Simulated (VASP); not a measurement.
Wanted: the native input for a VASP 6.6.1 run.

```yaml
Task: single point
Functional: PBE
Potentials_or_basis: VASP PAW PBE potentials, release 64 (Al, Ni)
Cutoff: 520 eV
k_mesh: 14 × 14 × 14
Occupations: gaussian, width 0.1 eV
Spin: collinear spin, ferromagnetic start
Starting_moments: "[0.0, 0.3, 0.3, 0.3] μB"
Dipole_correction: no
Further_INCAR_settings: ALGO = Normal; EDIFF = 1e-06; NBANDS = 28
```

The structure of AlNi3 lies in POSCAR:

```
AlNi3
1.0
    3.5310120940      0.0000000000      0.0000000000
    0.0000000000      3.5310120940      0.0000000000
    0.0000000000      0.0000000000      3.6095338838
Al Ni
1 3
Direct
    0.0000000000      0.0000000000      0.0000000000
    0.0000000000      0.5000000000      0.5000000000
    0.5000000000      0.0000000000      0.5000000000
    0.5000000000      0.5000000000      0.0000000000
```

This cell differs from its parent crystal: biaxial strain in the a-b plane: -1.0 %, then relaxed in part.

These files were run (other wordings do the same):

INCAR

```
SYSTEM = AlNi3
ALGO = Normal
EDIFF = 1E-6
ENCUT = 520
GGA = PE
ISIF = 2
ISMEAR = 0
ISPIN = 2
LASPH = .True.
LCHARG = .False.
LMAXMIX = 4
LORBIT = 11
LREAL = .False.
LWAVE = .False.
MAGMOM = 0 0.3 0.3 0.3
NBANDS = 28
NELM = 150
PREC = Accurate
SIGMA = 0.1
```

KPOINTS

```
k-points
0
Gamma
  14 14 14
  0 0 0
```

Potentials or basis: VASP PAW PBE potentials, release 64 (Al, Ni).

Run with:

```sh
$ cat potpaw_PBE.64/Al/POTCAR potpaw_PBE.64/Ni/POTCAR > POTCAR
$ mpirun -np 1 vasp_std > vasp.out
```

It gave:

- Pressure: 1.6 GPa
- Net moment: 0.70 μB per cell
- Site moments: Al -0.01; Ni +0.26, +0.24 (each value once) μB
- Valence electrons inside the program's atomic spheres: Al 0.80; Ni 9.39, 9.40 (each value once)

Caveat: the cell differs from its parent crystal (biaxial strain in the a-b plane: -1.0 %, then relaxed in part).

Run time: 14 min on 1 thread of Oxide Virtual Turin-like Processor, on a shared host, peak memory 0.53 GiB.
